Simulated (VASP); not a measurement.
# SiC (P6_3mc) in VASP: single point with PBE

Aim: the single point of SiC with PBE.

Program: VASP 6.6.1. These are calculated values, not measurements. Logs are shortened: lines on timing, memory, paths and dates and some standing lists are left out, and cuts for length are marked.

### Step 1. The cell of the first run

Symmetry: P6_3mc, No. 186, hexagonal system. The conventional cell has a = 3.094 Å, b = 3.094 Å, c = 10.129 Å, α = 90.00°, β = 90.00°, γ = 120.00°. Si (site symmetry 3m) has 4 C at 1.90 Å within 2.5 Å. Si (site symmetry 3m) has 4 C at 1.89 to 1.90 Å within 2.5 Å. Within 2.5 Å of C (site symmetry 3m) lie 4 Si at 1.89 to 1.90 Å. Within 2.5 Å of C (site symmetry 3m) lie 4 Si at 1.90 Å.

### Step 2. Single point, PBE

Contents of INCAR:

```
ALGO     = Normal         # electronic algorithm
EDIFF    = 1E-6           # SCF threshold, eV
ENCUT    = 600            # plane-wave cutoff, eV
GGA      = PE             # functional
GGA_COMPAT= False        
ISIF     = 2              # what is computed and relaxed
ISMEAR   = 0              # smearing method
LASPH    = True           # aspherical terms in the spheres
LCHARG   = False          # write CHGCAR
LREAL    = Auto         
LWAVE    = False          # write WAVECAR
NBANDS   = 86             # bands
NELM     = 120            # most SCF steps
PREC     = Accurate       # precision mode
SIGMA    = 0.01           # smearing width, eV
```

Contents of KPOINTS:

```
k-points
0
Gamma
  2 2 2
```

Contents of POSCAR:

```
SiC
1.0
    3.0941201773     -5.3591733635      0.0000000000
   -6.1882403647      0.0000000058      0.0000000000
    0.0000000000      0.0000000000    -10.1293391983
Si C
16 16
Direct
    0.3333333333      0.1666666667      0.0621558118
    0.8333333333      0.1666666667      0.0621558118
    0.3333333333      0.6666666667      0.0621558118
    0.8333333333      0.6666666667      0.0621558118
    0.1666666667      0.3333333333      0.5621558118
    0.6666666667      0.3333333333      0.5621558118
    0.1666666667      0.8333333333      0.5621558118
    0.6666666667      0.8333333333      0.5621558118
    0.5000000000      0.5000000000      0.3121004437
    1.0000000000      0.5000000000      0.3121004437
    0.5000000000      1.0000000000      0.3121004437
    1.0000000000      1.0000000000      0.3121004437
    0.0000000000      0.0000000000      0.8121004437
    0.5000000000      0.0000000000      0.8121004437
    0.0000000000      0.5000000000      0.8121004437
    0.5000000000      0.5000000000      0.8121004437
    0.3333333333      0.1666666667      0.2501925539
    0.8333333333      0.1666666667      0.2501925539
    0.3333333333      0.6666666667      0.2501925539
    0.8333333333      0.6666666667      0.2501925539
    0.1666666667      0.3333333333      0.7501925539
    0.6666666667      0.3333333333      0.7501925539
    0.1666666667      0.8333333333      0.7501925539
    0.6666666667      0.8333333333      0.7501925539
    0.0000000000      0.0000000000      0.4995521906
    0.5000000000      0.0000000000      0.4995521906
    0.0000000000      0.5000000000      0.4995521906
    0.5000000000      0.5000000000      0.4995521906
    0.5000000000      0.5000000000      0.9995521906
    1.0000000000      0.5000000000      0.9995521906
    0.5000000000      1.0000000000      0.9995521906
    1.0000000000      1.0000000000      0.9995521906
```

Potentials or basis: VASP PAW PBE potentials, release 64 (Si, C).

Run with:

```
$ cat potpaw_PBE.64/Si/POTCAR potpaw_PBE.64/C/POTCAR > POTCAR
$ mpirun -np 1 vasp_std > vasp.out
```

OUTCAR:

```text
EDIFF = 1E-6
   ENCUT = 600
   GGA = PE
   ISIF = 2
   ISMEAR = 0
   LASPH = True
   LREAL = Auto
   NELM = 120
   PREC = Accurate

 ion  position               nearest neighbor table
   1  0.333  0.167  0.062-  29 1.90  32 1.90  31 1.90  17 1.90   3 3.09   3 3.09   2 3.09   2 3.09
                             4 3.09   4 3.09   9 3.10  12 3.10  11 3.10  16 3.10  13 3.10  14 3.10
   2  0.833  0.167  0.062-  30 1.90  31 1.90  32 1.90  18 1.90   4 3.09   4 3.09   1 3.09   1 3.09
                             3 3.09   3 3.09  10 3.10  11 3.10  12 3.10  15 3.10  14 3.10  13 3.10
   3  0.333  0.667  0.062-  31 1.90  30 1.90  29 1.90  19 1.90   1 3.09   1 3.09   4 3.09   4 3.09
                             2 3.09   2 3.09  11 3.10  10 3.10   9 3.10  14 3.10  15 3.10  16 3.10
   4  0.833  0.667  0.062-  32 1.90  29 1.90  30 1.90  20 1.90   2 3.09   2 3.09   3 3.09   3 3.09
                             1 3.09   1 3.09  12 3.10   9 3.10  10 3.10  13 3.10  16 3.10  15 3.10
   5  0.167  0.333  0.562-  25 1.90  28 1.90  27 1.90  21 1.90   7 3.09   7 3.09   6 3.09   6 3.09
                             8 3.09   8 3.09  13 3.10  16 3.10  15 3.10  12 3.10   9 3.10  10 3.10
   6  0.667  0.333  0.562-  26 1.90  27 1.90  28 1.90  22 1.90   8 3.09   8 3.09   5 3.09   5 3.09
                             7 3.09   7 3.09  14 3.10  15 3.10  16 3.10  11 3.10  10 3.10   9 3.10
   7  0.167  0.833  0.562-  27 1.90  26 1.90  25 1.90  23 1.90   5 3.09   5 3.09   8 3.09   8 3.09
                             6 3.09   6 3.09  15 3.10  14 3.10  13 3.10  10 3.10  11 3.10  12 3.10
   8  0.667  0.833  0.562-  28 1.90  25 1.90  26 1.90  24 1.90   6 3.09   6 3.09   7 3.09   7 3.09
                             5 3.09   5 3.09  16 3.10  13 3.10  14 3.10   9 3.10  12 3.10  11 3.10
   9  0.500  0.500  0.312-  17 1.89  20 1.89  19 1.89  28 1.90  11 3.09  11 3.09  10 3.09  10 3.09
[... 38 lines left out ...]
 A1 = (   3.0941201773,  -5.3591733635,   0.0000000000)
 A2 = (  -6.1882403647,   0.0000000058,   0.0000000000)
 A3 = (   0.0000000000,   0.0000000000, -10.1293391983)

Analysis of symmetry for initial positions (statically):
=====================================================================
 Subroutine PRICEL returns following result:

  LATTYP: Found a hexagonal cell.
 ALAT       =     3.0941201824
 C/A-ratio  =     3.2737381230

  Lattice vectors:

 A1 = (   1.5470600887,  -2.6795866818,   0.0000000000)
 A2 = (  -3.0941201824,   0.0000000029,   0.0000000000)
 A3 = (   0.0000000000,   0.0000000000, -10.1293391983)

   4 primitive cells build up your supercell.

 Routine SETGRP: Setting up the symmetry group for a
 hexagonal supercell.

 Subroutine GETGRP returns: Found 12 space group operations
 (whereof  6 operations were pure point group operations)
 out of a pool of 24 trial point group operations.

The static configuration has the point symmetry C_3v.
 The point group associated with its full space group is C_6v.

Analysis of symmetry for dynamics (positions and initial velocities):
=====================================================================
 Subroutine PRICEL returns following result:

  LATTYP: Found a hexagonal cell.
 ALAT       =     3.0941201824
 C/A-ratio  =     3.2737381230

  Lattice vectors:

 A1 = (   1.5470600887,  -2.6795866818,   0.0000000000)
 A2 = (  -3.0941201824,   0.0000000029,   0.0000000000)
 A3 = (   0.0000000000,   0.0000000000, -10.1293391983)

   4 primitive cells build up your supercell.

 Routine SETGRP: Setting up the symmetry group for a
 hexagonal supercell.

 Subroutine GETGRP returns: Found 12 space group operations
 (whereof  6 operations were pure point group operations)
 out of a pool of 24 trial point group operations.

The dynamic configuration has the point symmetry C_3v.
 The point group associated with its full space group is C_6v.

 Subroutine INISYM returns: Found 12 space group operations
 (whereof  6 operations are pure point group operations),
 and found     4 'primitive' translations

----------------------------------------------------------------------------------------

                                     Primitive cell

  volume of cell :      83.9820

  direct lattice vectors                    reciprocal lattice vectors
     1.547060089 -2.679586682  0.000000000    -0.000000000 -0.373191883  0.000000000
    -3.094120182  0.000000003  0.000000000    -0.323193652 -0.186595941  0.000000000
     0.000000000  0.000000000-10.129339198     0.000000000  0.000000000 -0.098723123

  length of vectors
[... 24 lines left out ...]

 KPOINTS: k-points

Automatic generation of k-mesh.
 Grid dimensions read from file:
 generate k-points for:    2    2    2

 Generating k-lattice:

  Cartesian coordinates                     Fractional coordinates (reciprocal lattice)
    -0.000000000 -0.093297971  0.000000000     0.500000000  0.000000000  0.000000000
    -0.080798413 -0.046648985  0.000000000    -0.000000000  0.500000000  0.000000000
     0.000000000  0.000000000 -0.049361562     0.000000000  0.000000000  0.500000000

  Length of vectors
     0.093297971  0.093297971  0.049361562

  Shift w.r.t. Gamma in fractional coordinates (k-lattice)
     0.000000000  0.000000000  0.000000000

 Subroutine IBZKPT returns following result:
 ===========================================

 Found      4 irreducible k-points:

 Following reciprocal coordinates:
            Coordinates               Weight
  0.000000  0.000000  0.000000      1.000000
  0.500000  0.000000  0.000000      3.000000
  0.000000  0.000000  0.500000      1.000000
  0.500000  0.000000  0.500000      3.000000
   k-points           NKPTS =      4   k-points in BZ     NKDIM =      4   number of bands    NBANDS=     86
   number of dos      NEDOS =    301   number of ions     NIONS =     32
   total plane-waves  NPLWV = 210000
   dimension x,y,z NGX =    50 NGY =   50 NGZ =   84
   dimension x,y,z NGXF=   100 NGYF=  100 NGZF=  168
   ions per type =              16  16
   NGX,Y,Z   is equivalent  to a cutoff of  13.43, 13.43, 13.79 a.u.
   NGXF,Y,Z  is equivalent  to a cutoff of  26.86, 26.86, 27.57 a.u.
 SYSTEM =  unknown system
   PREC   = accura    normal or accurate (medium, high low for compatibility)
   ISTART =      0    job   : 0-new  1-cont  2-samecut
   ICHARG =      2    charge: 1-file 2-atom 10-const
   ISPIN  =      1    spin polarized calculation?
   LNONCOLLINEAR =      F non collinear calculations
   LSORBIT =      F    spin-orbit coupling
   LASPH  =      T    aspherical Exc in radial PAW
   ENCUT  =  600.0 eV  44.10 Ry    6.64 a.u.  12.36 12.36 20.23*2*pi/ulx,y,z
   NELM   =    120;   NELMIN=  2; NELMDL= -5     # of ELM steps
   EDIFF  = 0.1E-05   stopping-criterion for ELM
   LREAL  =      T    real-space projection
   EDIFFG = 0.1E-04   stopping-criterion for IOM
   NSW    =      0    number of steps for IOM
   IBRION =     -1    ionic relax: 0-MD 1-quasi-New 2-CG
   NFREE  =      0    steps in history (QN), initial steepest desc. (CG)
   ISIF   =      2    stress and relaxation
   ISYM   =      2    0-nonsym 1-usesym 2-fastsym
   POTIM  = 0.5000    time-step for ionic-motion
   TEBEG  =    0.0;   TEEND  =   0.0 temperature during run
   PSTRESS=    0.0 pullay stress
   NELECT =     128.0000    total number of electrons
   NUPDOWN=      -1.0000    fix difference up-down
   EMIN   =  10.00;   EMAX   =-10.00  energy-range for DOS
   EFERMI =   0.00;   METHOD = LEGACY
   ISMEAR =     0;   SIGMA  =   0.01  broadening in eV -4-tet -1-fermi 0-gaus
   EFERMI_NEDOS =   21; number of points for ismear=-14 and -15
   IALGO  =     38    algorithm
   IMIX   =      4    mixing-type and parameters
     AMIX     =   0.40;   BMIX     =  1.00
     AMIX_MAG =   1.60;   BMIX_MAG =  1.00
  volume/ion in A,a.u.               =      10.50        70.84
  Fermi-wavevector in a.u.,A,eV,Ry     =   1.186851  2.242823 19.165368  1.408615
  Thomas-Fermi vector in A             =   2.323015
   LORBIT       =      0    0 simple, 1 ext, 2 COOP (PROOUT), +10 PAW based schemes
   GGA     = PE    functional components
   LHFCALC =     F    Hartree Fock is set to
   AEXX    =    0.0000 exact exchange contribution
   IVDW    =     0    specifies the selected vdW correction
   LEPSILON=     F    determine dielectric tensor
   LRPA    =     F    only Hartree local field effects (RPA)
 non-spin polarized calculation
 Gauss-broadening in eV      SIGMA  =   0.01
  energy-cutoff  :      600.00
  volume of cell :      335.93
 maximum number of plane-waves:     11249
 NGX is ok and might be reduce to    50

 number of electron     127.9999999 magnetization

 Free energy of the ion-electron system (eV)
  ---------------------------------------------------
  ext. energy  EPLUGINS =         0.00000000
  ---------------------------------------------------
  free energy    TOTEN  =      -239.99643148 eV

  energy without entropy =     -239.99643148  energy(sigma->0) =     -239.99643148

 E-fermi :   8.0978     XC(G=0): -11.2814

 val. band max:        8.0412442087   @ k =   0.0000   0.0000   0.0000
 cond. band min:      10.2423965617   @ k =   0.0000   0.0000   0.0000
 fundamental gap:      2.2011523530
 Fermi energy:         8.0978395711

 k-point     1 :       0.0000    0.0000    0.0000
  band No.  band energies     occupation
      1      -7.3385      2.00000
      2      -6.1754      2.00000
      3      -6.1376      2.00000
      4      -3.9664      2.00000
      5      -3.9664      2.00000
      6      -3.9664      2.00000
[... 305 lines left out ...]
     75      13.5111      0.00000
     76      13.5111      0.00000
 [bands above 76 left out]

------------------------ aborting loop because EDIFF is reached ----------------------------------------

  FORCE on cell =-STRESS in cart. coord.  units (eV):
  Direction    XX          YY          ZZ          XY          YZ          ZX
  --------------------------------------------------------------------------------------
  -------------------------------------------------------------------------------------
  Total        0.8201429      0.8201429     -1.8940060      0.0000000      0.0000000     -0.0000000
  in kB        3.9115963      3.9115963     -9.0332875      0.0000000      0.0000000     -0.0000000
  external PRESSURE =      -0.4033650 kB  Pullay stress =       0.0000000 kB

 VOLUME and BASIS-vectors are now :
 -----------------------------------------------------------------------------
  energy-cutoff  :      600.00
  volume of cell :      335.93
      direct lattice vectors                 reciprocal lattice vectors
     3.094120177 -5.359173364  0.000000000    -0.000000000 -0.186595942  0.000000000
    -6.188240365  0.000000006  0.000000000    -0.161596826 -0.093297971  0.000000000
     0.000000000  0.000000000-10.129339198     0.000000000  0.000000000 -0.098723123

 POSITION                                       TOTAL-FORCE (eV/Angst)
 -----------------------------------------------------------------------------------
     -0.00000     -1.78639     -0.62960        -0.000000      0.000000      0.039390
      1.54706     -4.46598     -0.62960        -0.000000      0.000000      0.039390
     -3.09412     -1.78639     -0.62960        -0.000000     -0.000000      0.039390
     -1.54706     -4.46598     -0.62960        -0.000000     -0.000000      0.039390
     -1.54706     -0.89320     -5.69427         0.000000     -0.000000      0.039390
     -0.00000     -3.57278     -5.69427         0.000000      0.000000      0.039390
[... 24 lines left out ...]
      1.54706     -2.67959    -10.12480        -0.000000      0.000000     -0.029802
      0.00000      0.00000    -10.12480        -0.000000      0.000000     -0.029802
 -----------------------------------------------------------------------------------
    total drift:                               -0.000000     -0.000000     -0.005775

  FREE ENERGIE OF THE ION-ELECTRON SYSTEM (eV)
  ---------------------------------------------------
  free  energy   TOTEN  =      -239.9964314838 eV

  energy  without entropy=     -239.9964314838  energy(sigma->0) =     -239.99643148
```

Wall time 6 min (1 thread of Intel Xeon 8481C, shared host); peak memory 0.49 GiB.

What came out:

```
Free energy            : -239.9964 eV
Pressure               : 0.0 GPa
Largest force          : 0.041 eV/Å
Band gap on the k mesh : 2.20 eV
```

Forces on the atoms (eV/Å):
```
Si   0.000  0.000  0.039
Si   0.000  0.000  0.039
Si   0.000  0.000  0.039
Si   0.000  0.000  0.039
Si   0.000  0.000  0.039
Si   0.000  0.000  0.039
Si   0.000  0.000  0.039
Si   0.000  0.000  0.039
Si   0.000  0.000  0.032
Si   0.000  0.000  0.032
Si   0.000  0.000  0.032
Si   0.000  0.000  0.032
Si   0.000  0.000  0.032
Si   0.000  0.000  0.032
Si   0.000  0.000  0.032
Si   0.000  0.000  0.032
C    0.000  0.000 -0.041
C    0.000  0.000 -0.041
C    0.000  0.000 -0.041
C    0.000  0.000 -0.041
C    0.000  0.000 -0.041
C    0.000  0.000 -0.041
C    0.000  0.000 -0.041
C    0.000  0.000 -0.041
C    0.000  0.000 -0.030
C    0.000  0.000 -0.030
C    0.000  0.000 -0.030
C    0.000  0.000 -0.030
C    0.000  0.000 -0.030
C    0.000  0.000 -0.030
C    0.000  0.000 -0.030
C    0.000  0.000 -0.030
```

Stress tensor (GPa, compression positive):
```
 0.39  0.00  0.00
 0.00  0.39  0.00
 0.00  0.00 -0.90
```

Levels at points of the mesh, in eV from the valence-band top:
```csv
k point,band 61,band 62,band 63,band 64,band 65,band 66,band 67,band 68
"(0.00, 0.00, 0.00)",-0.58,-0.05,0.00,0.00,2.20,2.20,2.20,2.32
"(0.50, 0.00, 0.00)",-0.83,-0.83,-0.55,-0.55,3.62,3.62,3.72,3.72
"(0.00, 0.00, 0.50)",-0.21,-0.21,-0.21,-0.21,2.61,2.61,2.61,2.61
"(0.50, 0.00, 0.50)",-0.91,-0.91,-0.91,-0.91,3.87,3.87,3.87,3.87
```

Caveat: the k points lie up to 0.59 Å⁻¹ apart.
